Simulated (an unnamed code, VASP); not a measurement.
# Two plane-wave programs on MoPd

The input INCAR:

```
PREC = Accurate
ENCUT = 520
EDIFF = 1E-6
ISMEAR = -1
SIGMA = 0.15
LREAL = False
LASPH = True
NELM = 60
ALGO = Normal
ISIF = 2
LWAVE = False
LCHARG = True
LELF = True
LVHAR = True
NBANDS = 19
```

The input KPOINTS:

```
Automatic mesh
0
Gamma
  8 8 4
```

The input POSCAR:

```
MoPd
1.0
    2.7939000000      0.0000000000      0.0000000000
   -1.3969500000      2.4195800000      0.0000000000
    0.0000000000      0.0000000000      4.5663700000
Mo Pd
1 1
Direct
    0.6559115477      0.3289700000      0.5247000000
    0.3378300000      0.6529100000      0.0016800000
```

Input for the unnamed code:

```yaml
crystal:
  lattice:
    - [2.7939, 0.0, 0.0]
    - [-1.39695, 2.41958, 0.0]
    - [0.0, 0.0, 4.56637]
  atoms:
    - { symbol: Mo, position: [0.6559115476573966, 0.32897, 0.5247] }
    - { symbol: Pd, position: [0.33783, 0.65291, 0.00168] }
basis:
  ecutwfc: 540.0
  xc_grid: 2
kpoints:
  mp_grid:
    grid: [8, 8, 4]
hamiltonian:
  xc: lda
scf:
  convergence:
    dr2_threshold: 1.0e-09
  occupations:
    method: fermi_dirac
    width: 0.15
output:
  forces: true
  stress: true
```

Alike in both runs: task single point; functional LDA; k mesh 8 × 8 × 4; occupations fermi-dirac, width 0.15 eV; no spin polarisation.

|  | VASP | unnamed code |
| --- | --- | --- |
| version | VASP 6.6.1 | unnamed code |
| potentials or method | VASP PAW LDA potentials, release 64 (Mo_sv, Pd), cutoff 520 eV | plane waves, PAW |
| valence electrons in the cell | 24 | 32 |

|  | VASP | unnamed code | unnamed code less VASP |
| --- | --- | --- | --- |
| pressure (GPa) | -12.8 | -13.5 | -0.65 |
| traceless stress, the component that is largest in VASP (GPa) | 3.02 | 2.93 | -0.092 |
| rms of the force components (eV/Å) | 0.424 | 0.416 | -0.0078 |

LDA's correlation is that of Perdew and Zunger in VASP and of Perdew and Wang (1992) in the unnamed code. Atom by atom the forces differ by 0.008 eV/Å (rms over components). VASP's potentials hold 24 valence electrons a cell and the unnamed code's 32, so a difference there can come from the potentials and not from the codes. The unnamed code's warnings: stress scf threshold loose.
